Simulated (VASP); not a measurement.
A run of VASP 6.6.1 is set up as follows.

Contents of INCAR:

```
PREC = Accurate
ENCUT = 520
EDIFF = 1E-7
ISMEAR = 0
SIGMA = 0.1
LREAL = False
LASPH = True
NELM = 100
ALGO = Fast
ISIF = 2
LWAVE = False
LCHARG = True
GGA = PS
LELF = True
LVHAR = True
NBANDS = 18
```

Contents of KPOINTS:

```
Automatic mesh
0
Gamma
  18 18 14
```

Contents of POSCAR:

```
Ag
1.0
    2.0576263425      2.0576263425      0.0000000000
   -2.0576263425      2.0576263425      0.0000000000
    0.0000000000      0.0000000000      3.9611060615
Ag
2
Direct
    0.0000000000      0.0000000000      0.0000000000
    0.5000000000      0.5000000000      0.5000000000
```

Potentials or basis: VASP PAW PBE potentials, release 64 (Ag).

The run is started by

```sh
$ cat potpaw_PBE.64/Ag/POTCAR > POTCAR
$ mpirun -np 1 vasp_std > vasp.out
```

Task: What does it give for the band gap on the k mesh?

Result: Zero (bands 11 and 12 overlap by 9.43 eV).

Task: Predict the pressure.

Result: -1.0 GPa.

Stress tensor (GPa, compression positive):
```
-1.41  0.00  0.00
 0.00 -1.41  0.00
 0.00  0.00 -0.22
```

Caveat: the cell differs from its parent crystal (biaxial strain in the a-b plane: +1.5 %, then relaxed in part); the PAW data sets were made with another functional, which shifts forces and pressure a little.

Timing: the PBEsol single point behind this (2 atoms in its input) took 72 s (wall time) on one MPI rank of Intel Xeon 6975P-C (Granite Rapids). The host was shared, so the time is rough.
